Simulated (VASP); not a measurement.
Runs of VASP 6.6.1 on KCl. The structure is that of space group Fm-3m (No. 225), or close to it. The cells are those of the table. 

```csv
task,cell,smearing,gap on the mesh (eV),pressure (GPa),relaxed volume (Å³/atom)
relaxation of cell and atoms,"relaxed from a = 4.298 Å, angles 60.0°, 2 atoms",gaussian 0.02 eV,5.10,0.0,28.12
single point,"a = 4.432 Å, angles 60.0°, 2 atoms",gaussian 0.1 eV,4.79,-1.8,-
single point,"a = 4.298 Å, angles 60.0°, 2 atoms",gaussian 0.02 eV,5.11,(b),-
relaxation of cell and atoms,"relaxed from a = 4.432 Å, angles 60.0°, 2 atoms",gaussian 0.02 eV,5.10,0.0,(a)
```

Alike in all rows: level LDA; potentials or basis VASP PAW LDA potentials, release 64 (K_sv, Cl); no spin polarisation; k mesh 6 × 6 × 6; cutoff (eV) 500.

Problem. Fill in the values left out.

Solution. (a) 28.15; (b) 0.1.

Timing: 4 timed runs behind this (inputs of 2 atoms) took 8.9 to 24 s of wall time each, on one MPI rank of AMD EPYC 7R13. The hosts were shared, so the times are rough.
